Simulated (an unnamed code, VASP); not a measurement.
# FeGe in VASP and in the unnamed code

```
CELL_PARAMETERS angstrom
4.74603 0.00000 0.00000
0.00000 4.74603 0.00000
0.00000 0.00000 4.74603
ATOMIC_POSITIONS crystal
Fe 0.13522 0.13522 0.13522
Fe 0.36478 0.86478 0.63522
Fe 0.63522 0.36478 0.86478
Fe 0.86478 0.63522 0.36478
Ge 0.84186 0.84186 0.84186
Ge 0.65814 0.15814 0.34186
Ge 0.34186 0.65814 0.15814
Ge 0.15814 0.34186 0.65814
```

Alike in both runs: task relaxation of the atoms; functional LDA; k mesh 10 × 10 × 10; occupations gaussian, width 0.03 eV; no spin polarisation.

|  | VASP | unnamed code |
| --- | --- | --- |
| version | VASP 6.6.1 | unnamed code |
| potentials or method | VASP PAW LDA potentials, release 64 (Fe, Ge_d) | scalar-relativistic, plane waves, PAW |
| plane-wave cutoff (eV) | 520 | 500 |
| valence electrons in the cell | 88 | 120 |

The unnamed code gave:

| Quantity | Value |
| --- | --- |
| gap on the k mesh at the Fermi level, each at its own relaxed structure (eV) | 0.08 |

Task: Estimate VASP's values.

Result: gap on the k mesh at the Fermi level, each at its own relaxed structure (eV): 0.07.

LDA's correlation is that of Perdew and Zunger in VASP and of Perdew and Wang (1992) in the unnamed code. VASP's potentials hold 88 valence electrons a cell and the unnamed code's 120, so a difference there can come from the potentials and not from the codes. The unnamed code's warnings: stress scf threshold loose.

Cost of the runs:

- unnamed code: 100 s of wall time on 4 threads of an Intel Xeon Platinum 8488C (Sapphire Rapids), started by `dft run input.yaml --threads 4 --pin off --max-ram 10240MiB --backend cpu --events-out ev --progress --plain --runs-dir out`.

Each run was timed once on a shared host, so it is rough. The unnamed code's time covers its whole relaxation, of 5 steps. The unnamed code was a development build. These times show the scale of the cost.
